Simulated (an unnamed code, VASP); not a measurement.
Two plane-wave programs on WSe2

```
W Se
1.0
     3.31442    0.00000    0.00000
    -1.65721    2.87037    0.00000
     0.00000    0.00000   31.23778
W Se
1 2
Direct
  0.33333 0.66667 0.28811
  0.66667 0.33333 0.34128
  0.66667 0.33333 0.23494
```

Alike in both runs: task single point; functional PBE; k mesh 12 × 12 × 1; no spin polarisation.

```csv
,VASP,unnamed code
version,VASP 6.6.1,unnamed code
potentials or method,"VASP PAW PBE potentials, release 64 (W_sv, Se)","plane waves, PAW"
plane-wave cutoff (eV),520,420
occupations,"gaussian, width 0.01 eV",fixed
valence electrons in the cell,26,46
```

|  | VASP | unnamed code | unnamed code less VASP |
| --- | --- | --- | --- |
| gap on the k mesh at the Fermi level (eV) | 1.53 | 1.53 | +0.003 |

VASP's potentials hold 26 valence electrons a cell and the unnamed code's 46, so a difference there can come from the potentials and not from the codes. The unnamed code's warnings: xc potential rough in thin density.

Spin-orbit coupling is off throughout.

Time and hardware:

- unnamed code: 177 s of wall time on 4 threads of an Arm Neoverse V1, started by `dft run input.yaml --threads 4 --pin off --max-ram 5529MiB --backend cpu --events-out ev --progress --plain --runs-dir out`.

Each run was timed once on a shared host, so it is rough. A run may also have computed things that aren't shown. The unnamed code was a development build.
